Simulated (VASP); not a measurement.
# Ti (P6_3/mmc) in VASP: single point with LDA

Aim: the single point of Ti with LDA.

Everything below comes from runs of VASP 6.6.1. Logs are shortened: lines on timing, memory, paths and dates and some standing lists are left out, and cuts for length are marked.

**1. The cell of the first run**

The structure is hexagonal, space group P6_3/mmc (No. 194). The conventional cell has a = 2.861 Å, b = 2.861 Å, c = 4.539 Å, α = 90.00°, β = 90.00°, γ = 120.00°. Ti (site symmetry -6m2) has 12 Ti at 2.81 to 2.86 Å within 3.7 Å.

**2. Single point, LDA**

Input file INCAR:

```
SYSTEM = Ti
PREC = Accurate
ENCUT = 500
EDIFF = 1E-6
ISMEAR = 0
SIGMA = 0.1
LREAL = .FALSE.
LASPH = .TRUE.
NELM = 120
ALGO = Normal
ISIF = 2
LWAVE = .FALSE.
LCHARG = .FALSE.
GGA = CA
NBANDS = 19
GGA_COMPAT = .FALSE.
```

Input file KPOINTS:

```
regular mesh
0
G
  10 10 6
  0 0 0
```

Input file POSCAR:

```
Ti
1.0
    2.8610970854      0.0000000000      0.0000000000
   -1.4305485427      2.4777827587      0.0000000000
    0.0000000000      0.0000000000      4.5389651893
Ti
2
Direct
    0.3333333333      0.6666666667      0.2500000000
    0.6666666667      0.3333333333      0.7500000000
```

Potentials or basis: VASP PAW LDA potentials, release 64 (Ti_sv).

Launch:

```
> cat potpaw_LDA.64/Ti_sv/POTCAR > POTCAR
> mpirun -np 1 vasp_std > vasp.out
```

OUTCAR:

```text
SYSTEM = Ti
   PREC = Accurate
   ENCUT = 500
   EDIFF = 1E-6
   ISMEAR = 0
   LREAL = .FALSE.
   LASPH = .TRUE.
   NELM = 120
   ISIF = 2
   GGA = CA

 ion  position               nearest neighbor table
   1  0.333  0.667  0.250-   2 2.81   2 2.81   2 2.81   2 2.81   2 2.81   2 2.81
   2  0.667  0.333  0.750-   1 2.81   1 2.81   1 2.81   1 2.81   1 2.81   1 2.81

  LATTYP: Found a hexagonal cell.
 ALAT       =     2.8610970854
 C/A-ratio  =     1.5864422121

  Lattice vectors:

 A1 = (   2.8610970854,   0.0000000000,   0.0000000000)
 A2 = (  -1.4305485427,   2.4777827587,   0.0000000000)
 A3 = (   0.0000000000,   0.0000000000,   4.5389651893)

Analysis of symmetry for initial positions (statically):
=====================================================================
 Subroutine PRICEL returns:
 Original cell was already a primitive cell.

 Routine SETGRP: Setting up the symmetry group for a
 hexagonal supercell.

 Subroutine GETGRP returns: Found 24 space group operations
 (whereof 12 operations were pure point group operations)
 out of a pool of 24 trial point group operations.

The static configuration has the point symmetry D_3d.
 The point group associated with its full space group is D_6h.

Analysis of symmetry for dynamics (positions and initial velocities):
=====================================================================
 Subroutine PRICEL returns:
 Original cell was already a primitive cell.

 Routine SETGRP: Setting up the symmetry group for a
 hexagonal supercell.

 Subroutine GETGRP returns: Found 24 space group operations
 (whereof 12 operations were pure point group operations)
 out of a pool of 24 trial point group operations.

The dynamic configuration has the point symmetry D_3d.
 The point group associated with its full space group is D_6h.

 Subroutine INISYM returns: Found 24 space group operations
 (whereof 12 operations are pure point group operations),
 and found     1 'primitive' translations

----------------------------------------------------------------------------------------

                                     Primitive cell

  volume of cell :      32.1775

  direct lattice vectors                    reciprocal lattice vectors
     2.861097085  0.000000000  0.000000000     0.349516277  0.201793316  0.000000000
    -1.430548543  2.477782759  0.000000000     0.000000000  0.403586633  0.000000000
     0.000000000  0.000000000  4.538965189     0.000000000  0.000000000  0.220314534

  length of vectors
     2.861097085  2.861097085  4.538965189     0.403586633  0.403586633  0.220314534

  position of ions in fractional coordinates (direct lattice)
     0.333333333  0.666666667  0.250000000
     0.666666667  0.333333333  0.750000000

  ion indices of the primitive-cell ions
   primitive index   ion index
                 1           1
                 2           2

----------------------------------------------------------------------------------------

 KPOINTS: regular mesh

Automatic generation of k-mesh.
 Grid dimensions read from file:
 generate k-points for:   10   10    6

 Generating k-lattice:

  Cartesian coordinates                     Fractional coordinates (reciprocal lattice)
     0.034951628  0.020179332  0.000000000     0.100000000  0.000000000  0.000000000
     0.000000000  0.040358663  0.000000000     0.000000000  0.100000000  0.000000000
     0.000000000  0.000000000  0.036719089     0.000000000  0.000000000  0.166666667

  Length of vectors
     0.040358663  0.040358663  0.036719089

  Shift w.r.t. Gamma in fractional coordinates (k-lattice)
     0.000000000  0.000000000  0.000000000

 Subroutine IBZKPT returns following result:
 ===========================================

 Found     56 irreducible k-points:

 Following reciprocal coordinates:
            Coordinates               Weight
  0.000000  0.000000  0.000000      1.000000
  0.100000 -0.000000  0.000000      6.000000
  0.200000 -0.000000  0.000000      6.000000
  0.300000  0.000000  0.000000      6.000000
  0.400000 -0.000000  0.000000      6.000000
  0.500000  0.000000  0.000000      3.000000
[... 16 lines left out ...]
  0.300000  0.100000  0.166667     24.000000
  0.400000  0.100000  0.166667     24.000000
 [... further k-points ...]
   k-points           NKPTS =     56   k-points in BZ     NKDIM =     56   number of bands    NBANDS=     19
   number of dos      NEDOS =    301   number of ions     NIONS =      2
   total plane-waves  NPLWV =  20736
   dimension x,y,z NGX =    24 NGY =   24 NGZ =   36
   dimension x,y,z NGXF=    48 NGYF=   48 NGZF=   72
   ions per type =               2
   NGX,Y,Z   is equivalent  to a cutoff of  13.95, 13.95, 13.19 a.u.
   NGXF,Y,Z  is equivalent  to a cutoff of  27.89, 27.89, 26.37 a.u.
 SYSTEM =  Ti
   PREC   = accura    normal or accurate (medium, high low for compatibility)
   ISTART =      0    job   : 0-new  1-cont  2-samecut
   ICHARG =      2    charge: 1-file 2-atom 10-const
   ISPIN  =      1    spin polarized calculation?
   LNONCOLLINEAR =      F non collinear calculations
   LSORBIT =      F    spin-orbit coupling
   LASPH  =      T    aspherical Exc in radial PAW
   ENCUT  =  500.0 eV  36.75 Ry    6.06 a.u.   5.22  5.22  8.28*2*pi/ulx,y,z
   NELM   =    120;   NELMIN=  2; NELMDL= -5     # of ELM steps
   EDIFF  = 0.1E-05   stopping-criterion for ELM
   LREAL  =      F    real-space projection
   EDIFFG = 0.1E-04   stopping-criterion for IOM
   NSW    =      0    number of steps for IOM
   IBRION =     -1    ionic relax: 0-MD 1-quasi-New 2-CG
   NFREE  =      0    steps in history (QN), initial steepest desc. (CG)
   ISIF   =      2    stress and relaxation
   ISYM   =      2    0-nonsym 1-usesym 2-fastsym
   POTIM  = 0.5000    time-step for ionic-motion
   TEBEG  =    0.0;   TEEND  =   0.0 temperature during run
   PSTRESS=    0.0 pullay stress
   NELECT =      24.0000    total number of electrons
   NUPDOWN=      -1.0000    fix difference up-down
   EMIN   =  10.00;   EMAX   =-10.00  energy-range for DOS
   EFERMI =   0.00;   METHOD = LEGACY
   ISMEAR =     0;   SIGMA  =   0.10  broadening in eV -4-tet -1-fermi 0-gaus
   EFERMI_NEDOS =   21; number of points for ismear=-14 and -15
   IALGO  =     38    algorithm
   IMIX   =      4    mixing-type and parameters
     AMIX     =   0.40;   BMIX     =  1.00
     AMIX_MAG =   1.60;   BMIX_MAG =  1.00
  volume/ion in A,a.u.               =      16.09       108.57
  Fermi-wavevector in a.u.,A,eV,Ry     =   1.484662  2.805605 29.990264  2.204222
  Thomas-Fermi vector in A             =   2.598171
   LORBIT       =      0    0 simple, 1 ext, 2 COOP (PROOUT), +10 PAW based schemes
   GGA     = CA    functional components
   LHFCALC =     F    Hartree Fock is set to
   AEXX    =    0.0000 exact exchange contribution
   IVDW    =     0    specifies the selected vdW correction
   LEPSILON=     F    determine dielectric tensor
   LRPA    =     F    only Hartree local field effects (RPA)
 non-spin polarized calculation
 Gauss-broadening in eV      SIGMA  =   0.10
  energy-cutoff  :      500.00
  volume of cell :       32.18
 maximum number of plane-waves:       832
 NGX is ok and might be reduce to    24

 number of electron      24.0000004 magnetization

 Free energy of the ion-electron system (eV)
  ---------------------------------------------------
  ext. energy  EPLUGINS =         0.00000000
  ---------------------------------------------------
  free energy    TOTEN  =       -17.10327806 eV

  energy without entropy =      -17.09174895  energy(sigma->0) =      -17.09751351

 E-fermi :   8.9237     XC(G=0): -12.1551

 val. band max:        8.8362621383   @ k =   0.2000  -0.0000   0.3333
 cond. band min:       8.9279834030   @ k =   0.3000   0.2000   0.3333
 fundamental gap:      0.0917212647
 Fermi energy:         8.9236731145

 k-point     1 :       0.0000    0.0000    0.0000
  band No.  band energies     occupation
      1     -47.1167      2.00000
      2     -46.9213      2.00000
      3     -24.1962      2.00000
      4     -23.3544      2.00000
      5     -23.3544      2.00000
      6     -23.2652      2.00000
[... 11 lines left out ...]
     18      10.6506      0.00000
     19      12.3542      0.00000

 k-point     2 :       0.1000   -0.0000    0.0000
  band No.  band energies     occupation
      1     -47.1028      2.00000
      2     -46.9158      2.00000
      3     -24.1674      2.00000
      4     -23.4140      2.00000
      5     -23.3740      2.00000
      6     -23.2866      2.00000
[... 11 lines left out ...]
     18      10.4910      0.00000
     19      12.4439      0.00000

 k-point     3 :       0.2000   -0.0000    0.0000
  band No.  band energies     occupation
      1     -47.0649      2.00000
      2     -46.9021      2.00000
      3     -24.0869      2.00000
      4     -23.5713      2.00000
      5     -23.4429      2.00000
      6     -23.4232      2.00000
[... 11 lines left out ...]
     18      11.0086      0.00000
     19      12.6095      0.00000

 k-point     4 :       0.3000    0.0000    0.0000
  band No.  band energies     occupation
      1     -47.0146      2.00000
      2     -46.8883      2.00000
      3     -23.9719      2.00000
      4     -23.7676      2.00000
      5     -23.6268      2.00000
      6     -23.4810      2.00000
[... 407 lines left out ...]
     18      11.6111      0.00000
     19      12.5893      0.00000

 k-point    23 :       0.3000    0.1000    0.1667
  band No.  band energies     occupation
      1     -46.9768      2.00000
      2     -46.8901      2.00000
      3     -23.9622      2.00000
      4     -23.7991      2.00000
      5     -23.7044      2.00000
      6     -23.5213      2.00000
[... 11 lines left out ...]
     18      12.2408      0.00000
     19      12.8411      0.00000

 k-point    24 :       0.4000    0.1000    0.1667
  band No.  band energies     occupation
      1     -46.9430      2.00000
      2     -46.8877      2.00000
      3     -24.0080      2.00000
      4     -23.8590      2.00000
      5     -23.7104      2.00000
      6     -23.5504      2.00000
[... 11 lines left out ...]
     18      12.6835      0.00000
     19      13.5162      0.00000

 [... further k-points ...]

------------------------ aborting loop because EDIFF is reached ----------------------------------------

  FORCE on cell =-STRESS in cart. coord.  units (eV):
  Direction    XX          YY          ZZ          XY          YZ          ZX
  --------------------------------------------------------------------------------------
  -------------------------------------------------------------------------------------
  Total        0.0158030      0.0158030     -0.1357210      0.0000000      0.0000000      0.0000000
  in kB        0.7868605      0.7868605     -6.7577929      0.0000000      0.0000000      0.0000000
  external PRESSURE =      -1.7280240 kB  Pullay stress =       0.0000000 kB

 VOLUME and BASIS-vectors are now :
 -----------------------------------------------------------------------------
  energy-cutoff  :      500.00
  volume of cell :       32.18
      direct lattice vectors                 reciprocal lattice vectors
     2.861097085  0.000000000  0.000000000     0.349516277  0.201793316  0.000000000
    -1.430548543  2.477782759  0.000000000     0.000000000  0.403586633  0.000000000
     0.000000000  0.000000000  4.538965189     0.000000000  0.000000000  0.220314534

 POSITION                                       TOTAL-FORCE (eV/Angst)
 -----------------------------------------------------------------------------------
     -0.00000      1.65186      1.13474        -0.000000      0.000000      0.000000
      1.43055      0.82593      3.40422         0.000000     -0.000000      0.000000
 -----------------------------------------------------------------------------------
    total drift:                               -0.000000      0.000000     -0.000000

  FREE ENERGIE OF THE ION-ELECTRON SYSTEM (eV)
  ---------------------------------------------------
  free  energy   TOTEN  =       -17.1032780646 eV

  energy  without entropy=      -17.0917489475  energy(sigma->0) =      -17.09751351
```

Run time: 24 s. Hardware: 1 thread of Intel Xeon 8481C, shared host; peak memory 0.15 GiB.

Results:

```
Free energy            : -17.1033 eV
Pressure               : -0.2 GPa
Band gap on the k mesh : zero (bands 12 and 13 overlap by 0.95 eV)
```

The gap in the log of VASP goes by the Fermi energy; the results here count the filled bands.